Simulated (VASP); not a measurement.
## Zn4Te3O: single point with PBE

Crystal: Zn4Te3O.

```xyz
8
Lattice="5.5865 0.0000 0.0000 0.0000 5.5865 0.0000 0.0000 0.0000 5.5865" Properties=species:S:1:pos:R:3 pbc="T T T"
Zn    0.0000    2.7932    2.7932
Zn    2.7932    0.0000    2.7932
Zn    2.7932    2.7932    0.0000
Zn    0.0000    0.0000    0.0000
Te    2.7932    0.0000    0.0000
Te    0.0000    2.7932    0.0000
Te    0.0000    0.0000    2.7932
O     2.7932    2.7932    2.7932
```

The cell was generated, and may not be a known phase.

```yaml
Program: VASP 6.6.1
Task: single point
Functional: PBE
Potentials_or_basis: VASP PAW PBE potentials, release 64 (Zn, Te, O)
Cutoff: 600 eV
k_mesh: 2 × 2 × 2
Occupations: gaussian, width 0.15 eV
Spin: no spin polarisation
```

```json
{
 "Pressure": "-0.6 GPa",
 "Band gap on the k mesh": "zero (bands 36 and 37 overlap by 0.41 eV)"
}
```

Levels at points of the mesh, in eV from the Fermi level:
| k point | band 33 | band 34 | band 35 | band 36 | band 37 | band 38 | band 39 | band 40 |
| --- | --- | --- | --- | --- | --- | --- | --- | --- |
| (0.00, 0.00, 0.00) | -1.69 | -1.69 | -1.03 | -1.03 | -0.36 | -0.36 | -0.36 | 0.60 |
| (0.50, 0.00, 0.00) | -1.60 | -1.60 | -0.85 | -0.85 | 0.86 | 1.67 | 1.68 | 3.21 |
| (0.50, 0.50, 0.00) | -0.35 | -0.35 | -0.33 | -0.10 | 2.33 | 2.33 | 2.92 | 2.98 |
| (0.50, 0.50, 0.50) | -0.09 | 0.05 | 0.05 | 0.05 | 1.25 | 3.27 | 3.27 | 3.27 |

Wall time 55 s on 1 thread of Intel Xeon 8481C, on a shared host, peak memory 0.34 GiB.

Caveat: the k points lie up to 0.56 Å⁻¹ apart; semilocal functionals underestimate gaps, and a narrow one can read as zero; spin-orbit coupling is left out, which moves the levels of the heavy elements.
